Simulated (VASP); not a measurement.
Set up this calculation in VASP 6.6.1, as the native input.

```yaml
Task: single point
Functional: PBEsol
Potentials_or_basis: VASP PAW PBE potentials, release 64 (Fe, O)
Cutoff: 600 eV
k_mesh: 5 × 5 × 5
Occupations: methfessel-paxton, width 0.15 eV
Spin: collinear spin, ferromagnetic start
Starting_moments: "[4.5, 0.0] μB"
Dipole_correction: no
Further_INCAR_settings: ALGO = Normal; EDIFF = 1e-06; NBANDS = 18
```

The structure of FeO lies in POSCAR:

```
FeO
1.0
    1.5188210000      0.8768917132      2.5195773333
   -1.5188210000      0.8768917132      2.5195773333
    0.0000000000     -1.7537834264      2.5195773333
Fe O
1 1
Direct
    0.0000000000      0.0000000000      0.0000000000
    0.5000000000      0.5000000000      0.5000000000
```

These files were run (other wordings do the same):

INCAR

```
ALGO     = Normal         # electronic algorithm
EDIFF    = 1E-6           # SCF threshold, eV
ENCUT    = 600            # plane-wave cutoff, eV
GGA      = PS             # functional
GGA_COMPAT= F            
ISIF     = 2              # what is computed and relaxed
ISMEAR   = 1              # smearing method
ISPIN    = 2              # spin polarisation
LASPH    = T              # aspherical terms in the spheres
LCHARG   = F              # write CHGCAR
LMAXMIX  = 4              # l up to which the mixer works
LORBIT   = 11             # projections on sites
LREAL    = F              # projectors in reciprocal space
LWAVE    = F              # write WAVECAR
MAGMOM   = 4.5 0          # initial moments
NBANDS   = 18             # bands
NELM     = 200            # most SCF steps
PREC     = Accurate       # precision mode
SIGMA    = 0.15           # smearing width, eV
```

KPOINTS

```
k-points
0
Gamma
  5 5 5
```

Potentials or basis: VASP PAW PBE potentials, release 64 (Fe, O).

Command:

```console
$ cat potpaw_PBE.64/Fe/POTCAR potpaw_PBE.64/O/POTCAR > POTCAR
$ mpirun -np 1 vasp_std > vasp.out
```

Results of the run:

The pressure is -9.3 GPa. The band gap on the k mesh is zero (filled and empty bands overlap), the net moment is 4.01 μB per cell and the site moments are Fe +3.62; O +0.31 μB. The valence electrons inside the program's atomic spheres are Fe 6.73; O 4.96.

Caveat: the k points lie up to 0.51 Å⁻¹ apart, too coarse for converged energies and pressures of a metal; the PAW data sets were made with another functional, which shifts forces and pressure a little; a cell with one magnetic atom can't hold antiferromagnetic order, which such compounds often take; semilocal functionals often make such compounds metallic where correlation or magnetic order opens a gap, which also shifts bond lengths.

Wall time 25 s on 1 thread of AMD EPYC 7R43 64-Core Processor (Zen 3), on a shared host, peak memory 0.15 GiB.
